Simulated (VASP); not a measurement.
# Zr2Si (Fm-3m) in VASP: further runs

The runs below take Zr2Si through single point, relaxation of cell and atoms, with PBE.

Everything below comes from runs of VASP 6.6.1. Logs are shortened: lines on timing, memory, paths and dates and some standing lists are left out, and cuts for length are marked.

## Step 1: The cell of the first run

The structure is cubic, space group Fm-3m (No. 225). Conventional cell: a = 6.035 Å, b = 6.035 Å, c = 6.035 Å, α = 90.00°, β = 90.00°, γ = 90.00°. Within 3.4 Å of Zr (site symmetry -43m) lie 4 Si at 2.61 Å and 6 Zr at 3.02 Å. Si (site symmetry m-3m) has 8 Zr at 2.61 Å within 3.4 Å.

## Step 2: Single point, PBE

INCAR

```
SYSTEM = Zr2Si
PREC = Accurate ; ENCUT = 520
EDIFF = 1E-6 ; ISMEAR = 0
SIGMA = 0.1 ; LREAL = .False.
LASPH = .True. ; NELM = 60
ALGO = Normal ; ISIF = 2
LWAVE = .False. ; LCHARG = .False.
GGA = PE ; NBANDS = 21
```

KPOINTS

```
Automatic mesh
0
Gamma
  6 6 6
  0 0 0
```

POSCAR

```
Zr2Si
1.0
    0.0000000000      3.0175943900      3.0175943900
    3.0175943900      0.0000000000      3.0175943900
    3.0175943900      3.0175943900      0.0000000000
Zr Si
2 1
Direct
    0.7500000000      0.7500000000      0.7500000000
    0.2500000000      0.2500000000      0.2500000000
    0.0000000000      0.0000000000      0.0000000000
```

Potentials or basis: VASP PAW PBE potentials, release 64 (Zr_sv, Si).

Started as:

```bash
$ cat potpaw_PBE.64/Zr_sv/POTCAR potpaw_PBE.64/Si/POTCAR > POTCAR
$ mpirun -np 1 vasp_std > vasp.out
```

OUTCAR:

```text
SYSTEM = Zr2Si
   PREC = Accurate
   ENCUT = 520
   EDIFF = 1E-6
   ISMEAR = 0
   LREAL = .False.
   LASPH = .True.
   NELM = 60
   ISIF = 2
   GGA = PE

 ion  position               nearest neighbor table
   1  0.750  0.750  0.750-   3 2.61   3 2.61   3 2.61   3 2.61   2 3.02   2 3.02   2 3.02   2 3.02
                             2 3.02   2 3.02
   2  0.250  0.250  0.250-   3 2.61   3 2.61   3 2.61   3 2.61   1 3.02   1 3.02   1 3.02   1 3.02
                             1 3.02   1 3.02
   3  0.000  0.000  0.000-   1 2.61   2 2.61   1 2.61   1 2.61   1 2.61   2 2.61   2 2.61   2 2.61

  LATTYP: Found a face centered cubic cell.
 ALAT       =     6.0351887800

  Lattice vectors:

 A1 = (   0.0000000000,   3.0175943900,   3.0175943900)
 A2 = (   3.0175943900,   0.0000000000,   3.0175943900)
 A3 = (   3.0175943900,   3.0175943900,   0.0000000000)

Analysis of symmetry for initial positions (statically):
=====================================================================
 Subroutine PRICEL returns:
 Original cell was already a primitive cell.

 Routine SETGRP: Setting up the symmetry group for a
 face centered cubic supercell.

 Subroutine GETGRP returns: Found 48 space group operations
 (whereof 48 operations were pure point group operations)
 out of a pool of 48 trial point group operations.

The static configuration has the point symmetry O_h .

Analysis of symmetry for dynamics (positions and initial velocities):
=====================================================================
 Subroutine PRICEL returns:
 Original cell was already a primitive cell.

 Routine SETGRP: Setting up the symmetry group for a
 face centered cubic supercell.

 Subroutine GETGRP returns: Found 48 space group operations
 (whereof 48 operations were pure point group operations)
 out of a pool of 48 trial point group operations.

The dynamic configuration has the point symmetry O_h .

 Subroutine INISYM returns: Found 48 space group operations
 (whereof 48 operations are pure point group operations),
 and found     1 'primitive' translations

----------------------------------------------------------------------------------------

                                     Primitive cell

  volume of cell :      54.9557

  direct lattice vectors                    reciprocal lattice vectors
     0.000000000  3.017594390  3.017594390    -0.165694900  0.165694900  0.165694900
     3.017594390  0.000000000  3.017594390     0.165694900 -0.165694900  0.165694900
     3.017594390  3.017594390  0.000000000     0.165694900  0.165694900 -0.165694900

  length of vectors
     4.267522912  4.267522912  4.267522912     0.286991985  0.286991985  0.286991985

  position of ions in fractional coordinates (direct lattice)
     0.750000000  0.750000000  0.750000000
     0.250000000  0.250000000  0.250000000
     0.000000000  0.000000000  0.000000000

  ion indices of the primitive-cell ions
   primitive index   ion index
                 1           1
                 2           2
                 3           3

----------------------------------------------------------------------------------------

 KPOINTS: Automatic mesh

Automatic generation of k-mesh.
 Grid dimensions read from file:
 generate k-points for:    6    6    6

 Generating k-lattice:

  Cartesian coordinates                     Fractional coordinates (reciprocal lattice)
    -0.027615817  0.027615817  0.027615817     0.166666667  0.000000000  0.000000000
     0.027615817 -0.027615817  0.027615817     0.000000000  0.166666667  0.000000000
     0.027615817  0.027615817 -0.027615817     0.000000000  0.000000000  0.166666667

  Length of vectors
     0.047831997  0.047831997  0.047831997

  Shift w.r.t. Gamma in fractional coordinates (k-lattice)
     0.000000000  0.000000000  0.000000000

 Subroutine IBZKPT returns following result:
 ===========================================

 Found     16 irreducible k-points:

 Following reciprocal coordinates:
            Coordinates               Weight
  0.000000  0.000000  0.000000      1.000000
  0.166667  0.000000  0.000000      8.000000
  0.333333  0.000000  0.000000      8.000000
  0.500000  0.000000  0.000000      4.000000
  0.166667  0.166667  0.000000      6.000000
  0.333333  0.166667  0.000000     24.000000
[... 8 lines left out ...]
 -0.333333  0.333333  0.166667     24.000000
 -0.333333  0.500000  0.166667     12.000000
   k-points           NKPTS =     16   k-points in BZ     NKDIM =     16   number of bands    NBANDS=     21
   number of dos      NEDOS =    301   number of ions     NIONS =      3
   total plane-waves  NPLWV =  32768
   dimension x,y,z NGX =    32 NGY =   32 NGZ =   32
   dimension x,y,z NGXF=    64 NGYF=   64 NGZF=   64
   ions per type =               2   1
   NGX,Y,Z   is equivalent  to a cutoff of  12.47, 12.47, 12.47 a.u.
   NGXF,Y,Z  is equivalent  to a cutoff of  24.93, 24.93, 24.93 a.u.
 SYSTEM =  Zr2Si
   PREC   = accura    normal or accurate (medium, high low for compatibility)
   ISTART =      0    job   : 0-new  1-cont  2-samecut
   ICHARG =      2    charge: 1-file 2-atom 10-const
   ISPIN  =      1    spin polarized calculation?
   LNONCOLLINEAR =      F non collinear calculations
   LSORBIT =      F    spin-orbit coupling
   LASPH  =      T    aspherical Exc in radial PAW
   ENCUT  =  520.0 eV  38.22 Ry    6.18 a.u.   7.93  7.93  7.93*2*pi/ulx,y,z
   NELM   =     60;   NELMIN=  2; NELMDL= -5     # of ELM steps
   EDIFF  = 0.1E-05   stopping-criterion for ELM
   LREAL  =      F    real-space projection
   EDIFFG = 0.1E-04   stopping-criterion for IOM
   NSW    =      0    number of steps for IOM
   IBRION =     -1    ionic relax: 0-MD 1-quasi-New 2-CG
   NFREE  =      0    steps in history (QN), initial steepest desc. (CG)
   ISIF   =      2    stress and relaxation
   ISYM   =      2    0-nonsym 1-usesym 2-fastsym
   POTIM  = 0.5000    time-step for ionic-motion
   TEBEG  =    0.0;   TEEND  =   0.0 temperature during run
   PSTRESS=    0.0 pullay stress
   NELECT =      28.0000    total number of electrons
   NUPDOWN=      -1.0000    fix difference up-down
   EMIN   =  10.00;   EMAX   =-10.00  energy-range for DOS
   EFERMI =   0.00;   METHOD = LEGACY
   ISMEAR =     0;   SIGMA  =   0.10  broadening in eV -4-tet -1-fermi 0-gaus
   EFERMI_NEDOS =   21; number of points for ismear=-14 and -15
   IALGO  =     38    algorithm
   IMIX   =      4    mixing-type and parameters
     AMIX     =   0.40;   BMIX     =  1.00
     AMIX_MAG =   1.60;   BMIX_MAG =  1.00
  volume/ion in A,a.u.               =      18.32       123.62
  Fermi-wavevector in a.u.,A,eV,Ry     =   1.307545  2.470902 23.261526  1.709674
  Thomas-Fermi vector in A             =   2.438272
   LORBIT       =      0    0 simple, 1 ext, 2 COOP (PROOUT), +10 PAW based schemes
   GGA     = PE    functional components
   LHFCALC =     F    Hartree Fock is set to
   AEXX    =    0.0000 exact exchange contribution
   IVDW    =     0    specifies the selected vdW correction
   LEPSILON=     F    determine dielectric tensor
   LRPA    =     F    only Hartree local field effects (RPA)
 non-spin polarized calculation
 Gauss-broadening in eV      SIGMA  =   0.10
  energy-cutoff  :      520.00
  volume of cell :       54.96
 maximum number of plane-waves:      1492
   NGX = 15   NGY = 15   NGZ = 15

 number of electron      28.0000000 magnetization

 Free energy of the ion-electron system (eV)
  ---------------------------------------------------
  ext. energy  EPLUGINS =         0.00000000
  ---------------------------------------------------
  free energy    TOTEN  =       -23.06713216 eV

  energy without entropy =      -23.05318068  energy(sigma->0) =      -23.06015642

 E-fermi :  10.0011     XC(G=0): -11.4337

 val. band max:        9.9438600679   @ k =  -0.3333   0.1667   0.0000
 cond. band min:      10.0160595898   @ k =   0.5000   0.0000   0.0000
 fundamental gap:      0.0721995219
 Fermi energy:        10.0011398265

 k-point     1 :       0.0000    0.0000    0.0000
  band No.  band energies     occupation
      1     -38.3801      2.00000
      2     -38.0832      2.00000
      3     -16.7205      2.00000
      4     -16.7205      2.00000
      5     -16.7205      2.00000
      6     -16.0443      2.00000
[... 13 lines left out ...]
     20      17.0478      0.00000
     21      17.1819      0.00000

 k-point     2 :       0.1667    0.0000    0.0000
  band No.  band energies     occupation
      1     -38.3597      2.00000
      2     -38.1026      2.00000
      3     -16.6929      2.00000
      4     -16.6813      2.00000
      5     -16.6813      2.00000
      6     -16.1143      2.00000
[... 13 lines left out ...]
     20      15.0842      0.00000
     21      15.7437      0.00000

 k-point     3 :       0.3333    0.0000    0.0000
  band No.  band energies     occupation
      1     -38.3043      2.00000
      2     -38.1559      2.00000
      3     -16.6093      2.00000
      4     -16.5703      2.00000
      5     -16.5703      2.00000
      6     -16.2812      2.00000
[... 13 lines left out ...]
     20      13.0619      0.00000
     21      15.8924      0.00000
[... 265 lines left out ...]
 k-point    15 :      -0.3333    0.3333    0.1667
  band No.  band energies     occupation
      1     -38.2284      2.00000
      2     -38.2283      2.00000
      3     -16.8994      2.00000
      4     -16.8610      2.00000
      5     -16.4232      2.00000
      6     -16.4223      2.00000
[... 13 lines left out ...]
     20      13.3641      0.00000
     21      16.6660      0.00000

 k-point    16 :      -0.3333    0.5000    0.1667
  band No.  band energies     occupation
      1     -38.2524      2.00000
      2     -38.2032      2.00000
      3     -16.9958      2.00000
      4     -16.9031      2.00000
      5     -16.6457      2.00000
      6     -16.1897      2.00000
[... 13 lines left out ...]
     20      14.1912      0.00000
     21      16.6183      0.00000

------------------------ aborting loop because EDIFF is reached ----------------------------------------

  FORCE on cell =-STRESS in cart. coord.  units (eV):
  Direction    XX          YY          ZZ          XY          YZ          ZX
  --------------------------------------------------------------------------------------
  -------------------------------------------------------------------------------------
  Total        8.4670261      8.4670261      8.4670261     -0.0000000      0.0000000      0.0000000
  in kB      246.8475922    246.8475922    246.8475922     -0.0000000      0.0000000      0.0000000
  external PRESSURE =     246.8475922 kB  Pullay stress =       0.0000000 kB

 VOLUME and BASIS-vectors are now :
 -----------------------------------------------------------------------------
  energy-cutoff  :      520.00
  volume of cell :       54.96
      direct lattice vectors                 reciprocal lattice vectors
     0.000000000  3.017594390  3.017594390    -0.165694900  0.165694900  0.165694900
     3.017594390  0.000000000  3.017594390     0.165694900 -0.165694900  0.165694900
     3.017594390  3.017594390  0.000000000     0.165694900  0.165694900 -0.165694900

 POSITION                                       TOTAL-FORCE (eV/Angst)
 -----------------------------------------------------------------------------------
      4.52639      4.52639      4.52639        -0.000000     -0.000000      0.000000
      1.50880      1.50880      1.50880         0.000000      0.000000      0.000000
      0.00000      0.00000      0.00000         0.000000     -0.000000     -0.000000
 -----------------------------------------------------------------------------------
    total drift:                               -0.000000     -0.000000      0.000000

  FREE ENERGIE OF THE ION-ELECTRON SYSTEM (eV)
  ---------------------------------------------------
  free  energy   TOTEN  =       -23.0671321598 eV

  energy  without entropy=      -23.0531806823  energy(sigma->0) =      -23.06015642
```

Run time: 10 s. Hardware: 1 thread of Intel Xeon 6975P-C (Granite Rapids), shared host; peak memory 0.17 GiB.

Results:

- Free energy: -23.0671 eV
- Pressure: 24.7 GPa
- Band gap on the k mesh: zero (band 14 reaches 10.13 eV, above the bottom of band 15 at 9.12 eV)

Levels at points of the mesh, in eV from the Fermi level:
| k point | band 10 | band 11 | band 12 | band 13 | band 14 | band 15 | band 16 | band 17 | band 18 | band 19 |
| --- | --- | --- | --- | --- | --- | --- | --- | --- | --- | --- |
| (0.00, 0.00, 0.00) | -3.88 | -3.88 | -3.88 | -2.04 | -2.04 | 2.38 | 4.36 | 4.36 | 4.36 | 7.04 |
| (0.50, 0.00, 0.00) | -3.67 | -2.50 | -2.50 | 0.01 | 0.01 | 0.99 | 1.46 | 1.46 | 1.70 | 1.74 |
| (0.50, 0.50, 0.00) | -4.56 | -1.81 | -1.16 | -1.16 | -1.03 | -0.88 | 1.98 | 1.98 | 2.72 | 2.72 |

(Part 1 of 2 ends here.)
